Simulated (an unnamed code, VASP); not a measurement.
Two plane-wave programs on Ru

File INCAR:

```
SYSTEM = Ru
  ALGO = Fast
  EDIFF = 1E-7
  ENCUT = 520
  GGA = PS
  ISIF = 2
  ISMEAR = 0
  LASPH = .TRUE.
  LCHARG = .FALSE.
  LREAL = .FALSE.
  LWAVE = .FALSE.
  NBANDS = 21
  NELM = 60
  PREC = Accurate
  SIGMA = 0.15
```

File KPOINTS:

```
k-points
0
G
  18 18 10
  0 0 0
```

POSCAR

```
Ru
1.0
    2.7972721434      0.0000000000      0.0000000000
   -1.3986360717      2.4225087375      0.0000000000
    0.0000000000      0.0000000000      4.2523798378
Ru
2
Direct
    0.3433576522      0.6867153044      0.2500000000
    0.6566423478      0.3132846956      0.7500000000
```

Input for the unnamed code:

```yaml
crystal:
  lattice:
    - [2.7972721434, 0.0, 0.0]
    - [-1.3986360717, 2.4225087375, 0.0]
    - [0.0, 0.0, 4.2523798378]
  atoms:
    - { symbol: Ru, position: [0.3433576522, 0.6867153044, 0.25] }
    - { symbol: Ru, position: [0.6566423478, 0.3132846956, 0.75] }
basis:
  ecutwfc: 420
kpoints:
  mp_grid: { grid: [18, 18, 10] }
hamiltonian:
  xc: pbesol
  pseudopotentials: { kind: paw, paw: { folder: soft_1 } }
scf:
  occupations: { method: gaussian, width: 0.15 }
output:
  forces: true
  stress: true
  eigenvalues: true
  write_density: true
  write_potential: true
  elf: true
  volumetric_format: npy
```

Change from the starting cell: mode 5 frozen in at +0.047 Å, equal normal strain along x and y +0.0400.

Alike in both runs: task single point; functional PBEsol; k mesh 18 × 18 × 10; occupations gaussian, width 0.15 eV; no spin polarisation.

```csv
,VASP,unnamed code
version,VASP 6.6.1,unnamed code
potentials or method,"VASP PAW PBE potentials, release 64 (Ru_pv)","scalar-relativistic, plane waves, PAW"
plane-wave cutoff (eV),520,420
valence electrons in the cell,28,32
```

```tsv
	VASP	unnamed code	unnamed code less VASP
gap on the k mesh at the Fermi level (eV)	none	none	-
pressure (GPa)	-21.3	-21.2	+0.14
traceless stress, the component that is largest in VASP (GPa)	8.67	8.68	+0.017
rms of the force components (eV/Å)	0.342	0.343	+0.0005
```

VASP's potentials were made for PBE, not for PBEsol, and the unnamed code warns of the same on its side. Atom by atom the forces differ by 0.000 eV/Å (rms over components). A gap of «none» marks a metal or a gap that the smearing closes. With one functional, cell and mesh, what is left measures potentials, basis and numerics. VASP's potentials hold 28 valence electrons a cell and the unnamed code's 32, so a difference there can come from the potentials and not from the codes.

Run times:

|  | unnamed code | VASP |
| --- | --- | --- |
| wall time | 9.8 s | not given |
| run on | 1 thread | 1 core |
| processor | Intel Xeon 6975P-C (Granite Rapids) | Intel Xeon 6975P-C (Granite Rapids) |
| launch command | `dft run input.yaml --threads 1 --pin off --max-ram 2048MiB --backend cpu --events-out ev --progress --plain --runs-dir out` | `mpirun -np 1 vasp_std > vasp.out` |

Each run was timed once on a shared host, so it is rough. A run may also have computed things that aren't shown. The unnamed code was a development build. These times show the scale of the cost.
